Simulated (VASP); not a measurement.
# Ti in VASP: further runs

Aim: see how the results for Ti move with the level of theory and the settings. Levels: PBE, PBE+U. Tasks: single point.

Everything below comes from runs of VASP 6.6.1. Logs are shortened: lines on timing, memory, paths and dates and some standing lists are left out, and cuts for length are marked.

## Step 1: The cell of the first run

It takes space group Pm-3m (No. 221, cubic). The conventional cell has a = 2.640 Å, b = 2.640 Å, c = 2.640 Å, α = 90.00°, β = 90.00°, γ = 90.00°. Within 3.5 Å of Ti (site symmetry m-3m) lie 6 Ti at 2.64 Å.

This isn't the form of Ti at room conditions, which is hcp.

## Step 2: Single point, PBE

The input, INCAR:

```
ALGO = Normal
EDIFF = 1E-6
ENCUT = 520
GGA = PE
ISIF = 2
ISMEAR = -1
LASPH = True
LCHARG = False
LREAL = False
LWAVE = False
NBANDS = 12
NELM = 80
PREC = Accurate
SIGMA = 0.05
```

The input, KPOINTS:

```
k-points
0
Gamma
  15 15 15
```

The input, POSCAR:

```
Ti
1.0
    2.6404604533      0.0000000000      0.0000000000
    0.0000000000      2.6404604533      0.0000000000
    0.0000000000      0.0000000000      2.6404604533
Ti
1
Direct
    0.0000000000      0.0000000000      0.0000000000
```

Potentials or basis: VASP PAW PBE potentials, release 64 (Ti_sv).

The run is started by

```
> cat potpaw_PBE.64/Ti_sv/POTCAR > POTCAR
> mpirun -np 1 vasp_std > vasp.out
```

OUTCAR:

```text
EDIFF = 1E-6
   ENCUT = 520
   GGA = PE
   ISIF = 2
   ISMEAR = -1
   LASPH = True
   LREAL = False
   NELM = 80
   PREC = Accurate

 ion  position               nearest neighbor table
   1  0.000  0.000  0.000-

  LATTYP: Found a simple cubic cell.
 ALAT       =     2.6404604533

  Lattice vectors:

 A1 = (   2.6404604533,   0.0000000000,   0.0000000000)
 A2 = (   0.0000000000,   2.6404604533,   0.0000000000)
 A3 = (   0.0000000000,   0.0000000000,   2.6404604533)

Analysis of symmetry for initial positions (statically):
=====================================================================
 Subroutine PRICEL returns:
 Original cell was already a primitive cell.

 Routine SETGRP: Setting up the symmetry group for a
 simple cubic supercell.

 Subroutine GETGRP returns: Found 48 space group operations
 (whereof 48 operations were pure point group operations)
 out of a pool of 48 trial point group operations.

The static configuration has the point symmetry O_h .

Analysis of symmetry for dynamics (positions and initial velocities):
=====================================================================
 Subroutine PRICEL returns:
 Original cell was already a primitive cell.

 Routine SETGRP: Setting up the symmetry group for a
 simple cubic supercell.

 Subroutine GETGRP returns: Found 48 space group operations
 (whereof 48 operations were pure point group operations)
 out of a pool of 48 trial point group operations.

The dynamic configuration has the point symmetry O_h .

 Subroutine INISYM returns: Found 48 space group operations
 (whereof 48 operations are pure point group operations),
 and found     1 'primitive' translations

----------------------------------------------------------------------------------------

                                     Primitive cell

  volume of cell :      18.4094

  direct lattice vectors                    reciprocal lattice vectors
     2.640460453  0.000000000  0.000000000     0.378721824  0.000000000  0.000000000
     0.000000000  2.640460453  0.000000000     0.000000000  0.378721824  0.000000000
     0.000000000  0.000000000  2.640460453     0.000000000  0.000000000  0.378721824

  length of vectors
     2.640460453  2.640460453  2.640460453     0.378721824  0.378721824  0.378721824

  position of ions in fractional coordinates (direct lattice)
     0.000000000  0.000000000  0.000000000

  ion indices of the primitive-cell ions
   primitive index   ion index
                 1           1

----------------------------------------------------------------------------------------

 KPOINTS: k-points

Automatic generation of k-mesh.
 Grid dimensions read from file:
 generate k-points for:   15   15   15

 Generating k-lattice:

  Cartesian coordinates                     Fractional coordinates (reciprocal lattice)
     0.025248122  0.000000000  0.000000000     0.066666667  0.000000000  0.000000000
     0.000000000  0.025248122  0.000000000     0.000000000  0.066666667  0.000000000
     0.000000000  0.000000000  0.025248122     0.000000000  0.000000000  0.066666667

  Length of vectors
     0.025248122  0.025248122  0.025248122

  Shift w.r.t. Gamma in fractional coordinates (k-lattice)
     0.000000000  0.000000000  0.000000000

 Subroutine IBZKPT returns following result:
 ===========================================

 Found    120 irreducible k-points:

 Following reciprocal coordinates:
            Coordinates               Weight
  0.000000  0.000000  0.000000      1.000000
  0.066667  0.000000  0.000000      6.000000
  0.133333  0.000000  0.000000      6.000000
  0.200000  0.000000  0.000000      6.000000
  0.266667  0.000000  0.000000      6.000000
  0.333333  0.000000  0.000000      6.000000
[... 16 lines left out ...]
  0.266667  0.200000  0.000000     24.000000
  0.333333  0.200000  0.000000     24.000000
 [... further k-points ...]
   k-points           NKPTS =    120   k-points in BZ     NKDIM =    120   number of bands    NBANDS=     12
   number of dos      NEDOS =    301   number of ions     NIONS =      1
   total plane-waves  NPLWV =   8000
   dimension x,y,z NGX =    20 NGY =   20 NGZ =   20
   dimension x,y,z NGXF=    40 NGYF=   40 NGZF=   40
   ions per type =               1
   NGX,Y,Z   is equivalent  to a cutoff of  12.59, 12.59, 12.59 a.u.
   NGXF,Y,Z  is equivalent  to a cutoff of  25.18, 25.18, 25.18 a.u.
 SYSTEM =  unknown system
   PREC   = accura    normal or accurate (medium, high low for compatibility)
   ISTART =      0    job   : 0-new  1-cont  2-samecut
   ICHARG =      2    charge: 1-file 2-atom 10-const
   ISPIN  =      1    spin polarized calculation?
   LNONCOLLINEAR =      F non collinear calculations
   LSORBIT =      F    spin-orbit coupling
   LASPH  =      T    aspherical Exc in radial PAW
   ENCUT  =  520.0 eV  38.22 Ry    6.18 a.u.   4.91  4.91  4.91*2*pi/ulx,y,z
   NELM   =     80;   NELMIN=  2; NELMDL= -5     # of ELM steps
   EDIFF  = 0.1E-05   stopping-criterion for ELM
   LREAL  =      F    real-space projection
   EDIFFG = 0.1E-04   stopping-criterion for IOM
   NSW    =      0    number of steps for IOM
   IBRION =     -1    ionic relax: 0-MD 1-quasi-New 2-CG
   NFREE  =      0    steps in history (QN), initial steepest desc. (CG)
   ISIF   =      2    stress and relaxation
   ISYM   =      2    0-nonsym 1-usesym 2-fastsym
   POTIM  = 0.5000    time-step for ionic-motion
   TEBEG  =    0.0;   TEEND  =   0.0 temperature during run
   PSTRESS=    0.0 pullay stress
   NELECT =      12.0000    total number of electrons
   NUPDOWN=      -1.0000    fix difference up-down
   EMIN   =  10.00;   EMAX   =-10.00  energy-range for DOS
   EFERMI =   0.00;   METHOD = LEGACY
   ISMEAR =    -1;   SIGMA  =   0.05  broadening in eV -4-tet -1-fermi 0-gaus
   EFERMI_NEDOS =   21; number of points for ismear=-14 and -15
   IALGO  =     38    algorithm
   IMIX   =      4    mixing-type and parameters
     AMIX     =   0.40;   BMIX     =  1.00
     AMIX_MAG =   1.60;   BMIX_MAG =  1.00
  volume/ion in A,a.u.               =      18.41       124.23
  Fermi-wavevector in a.u.,A,eV,Ry     =   1.419457  2.682385 27.413810  2.014858
  Thomas-Fermi vector in A             =   2.540476
   LORBIT       =      0    0 simple, 1 ext, 2 COOP (PROOUT), +10 PAW based schemes
   GGA     = PE    functional components
   LHFCALC =     F    Hartree Fock is set to
   AEXX    =    0.0000 exact exchange contribution
   IVDW    =     0    specifies the selected vdW correction
   LEPSILON=     F    determine dielectric tensor
   LRPA    =     F    only Hartree local field effects (RPA)
 non-spin polarized calculation
  energy-cutoff  :      520.00
  volume of cell :       18.41
 maximum number of plane-waves:       509
 NGX is ok and might be reduce to    20
   NGX =  9   NGY =  9   NGZ =  9

 number of electron      11.9999993 magnetization

 Free energy of the ion-electron system (eV)
  ---------------------------------------------------
  ext. energy  EPLUGINS =         0.00000000
  ---------------------------------------------------
  free energy    TOTEN  =        -7.00787461 eV

  energy without entropy =       -6.98694030  energy(sigma->0) =       -6.99740746

 E-fermi :   7.5161     XC(G=0): -11.1195

 val. band max:        7.5140339012   @ k =   0.3333   0.0000   0.0000
 cond. band min:       7.5184193533   @ k =   0.3333   0.0667   0.0000
 fundamental gap:      0.0043854521
 Fermi energy:         7.5160601258

 k-point     1 :       0.0000    0.0000    0.0000
  band No.  band energies     occupation
      1     -49.0353      2.00000
      2     -24.8241      2.00000
      3     -24.8241      2.00000
      4     -24.8241      2.00000
      5       1.8246      2.00000
      6       6.2530      2.00000
      7       6.2530      2.00000
      8      11.4369      0.00000
      9      11.4369      0.00000
     10      11.4369      0.00000
     11      23.2093      0.00000
     12      23.2093      0.00000

 k-point     2 :       0.0667    0.0000    0.0000
  band No.  band energies     occupation
      1     -49.0300      2.00000
      2     -24.8629      2.00000
      3     -24.8208      2.00000
      4     -24.8208      2.00000
      5       1.9399      2.00000
      6       6.2812      2.00000
      7       6.3355      2.00000
      8      11.3398      0.00000
      9      11.3398      0.00000
     10      11.4440      0.00000
     11      22.2958      0.00000
     12      23.3949      0.00000

 k-point     3 :       0.1333    0.0000    0.0000
  band No.  band energies     occupation
      1     -49.0150      2.00000
      2     -24.9717      2.00000
      3     -24.8115      2.00000
      4     -24.8115      2.00000
      5       2.2748      2.00000
      6       6.3621      2.00000
      7       6.5692      2.00000
      8      11.0767      0.00000
      9      11.0767      0.00000
     10      11.4643      0.00000
     11      20.5588      0.00000
     12      23.9247      0.00000
[... 286 lines left out ...]
 k-point    23 :       0.2667    0.2000    0.0000
  band No.  band energies     occupation
      1     -48.9259      2.00000
      2     -25.2724      2.00000
      3     -25.0761      2.00000
      4     -24.7564      2.00000
      5       4.2584      2.00000
      6       6.9716      1.99996
      7       7.8350      0.00339
      8       9.6985      0.00000
      9      10.4234      0.00000
     10      10.8937      0.00000
     11      17.9471      0.00000
     12      20.7066      0.00000

 k-point    24 :       0.3333    0.2000    0.0000
  band No.  band energies     occupation
      1     -48.9016      2.00000
      2     -25.4359      2.00000
      3     -25.0577      2.00000
      4     -24.7415      2.00000
      5       4.8881      2.00000
      6       7.0131      1.99991
      7       7.9881      0.00016
      8       9.8186      0.00000
      9      10.1085      0.00000
     10      10.9359      0.00000
     11      16.5319      0.00000
     12      21.3955      0.00000

 [... further k-points ...]

------------------------ aborting loop because EDIFF is reached ----------------------------------------

  FORCE on cell =-STRESS in cart. coord.  units (eV):
  Direction    XX          YY          ZZ          XY          YZ          ZX
  --------------------------------------------------------------------------------------
  -------------------------------------------------------------------------------------
  Total       -0.0117659     -0.0117659     -0.0117659      0.0000000     -0.0000000      0.0000000
  in kB       -1.0239926     -1.0239926     -1.0239926      0.0000000     -0.0000000      0.0000000
  external PRESSURE =      -1.0239926 kB  Pullay stress =       0.0000000 kB

 VOLUME and BASIS-vectors are now :
 -----------------------------------------------------------------------------
  energy-cutoff  :      520.00
  volume of cell :       18.41
      direct lattice vectors                 reciprocal lattice vectors
     2.640460453  0.000000000  0.000000000     0.378721824  0.000000000  0.000000000
     0.000000000  2.640460453  0.000000000     0.000000000  0.378721824  0.000000000
     0.000000000  0.000000000  2.640460453     0.000000000  0.000000000  0.378721824

 POSITION                                       TOTAL-FORCE (eV/Angst)
 -----------------------------------------------------------------------------------
      0.00000      0.00000      0.00000         0.000000      0.000000      0.000000
 -----------------------------------------------------------------------------------
    total drift:                                0.000000      0.000000      0.000000

  FREE ENERGIE OF THE ION-ELECTRON SYSTEM (eV)
  ---------------------------------------------------
  free  energy   TOTEN  =        -7.0078746103 eV

  energy  without entropy=       -6.9869403030  energy(sigma->0) =       -6.99740746
```

Run time: 31 s. Hardware: 1 thread of Intel Xeon 8259CL, shared host; peak memory 0.14 GiB.

What came out:

```yaml
Free_energy: -7.0079 eV
Pressure: -0.1 GPa
Band_gap_on_the_k_mesh: zero (bands 6 and 7 overlap by 1.92 eV)
```

(Part 1 of 2 ends here.)
